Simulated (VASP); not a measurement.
TiTe, 2 atoms in the cell. It takes space group Fm-3m (No. 225, cubic). Conventional cell: a = 5.976 Å, b = 5.976 Å, c = 5.976 Å, α = 90.00°, β = 90.00°, γ = 90.00°. Ti (site symmetry m-3m) has 6 Te at 2.99 Å within 3.9 Å. Within 3.9 Å of Te (site symmetry m-3m) lie 6 Ti at 2.99 Å. 

| Item | Value |
| --- | --- |
| Program | VASP 6.6.1 |
| Task | single point |
| Functional | PBE |
| Potentials or basis | VASP PAW PBE potentials, release 64 (Ti_sv, Te) |
| Cutoff | 500 eV |
| k mesh | 8 × 8 × 8 |
| Occupations | fermi-dirac, width 0.05 eV |
| Spin | no spin polarisation |
| Dipole correction | no |
| Further INCAR settings | ALGO = Normal; EDIFF = 1e-06; NBANDS = 16 |

Potentials or basis: VASP PAW PBE potentials, release 64 (Ti_sv, Te).

Launch:

```console
$ cat potpaw_PBE.64/Ti_sv/POTCAR potpaw_PBE.64/Te/POTCAR > POTCAR
$ mpirun -np 1 vasp_std > vasp.out
```

Hardware: 1 thread of Intel Xeon 8481C (shared host).

Task: How long does it take, and how much memory?

Result: Wall time 22 s on 1 thread of Intel Xeon 8481C, on a shared host, peak memory 0.19 GiB. Counts: scf iterations 14, k points 29.
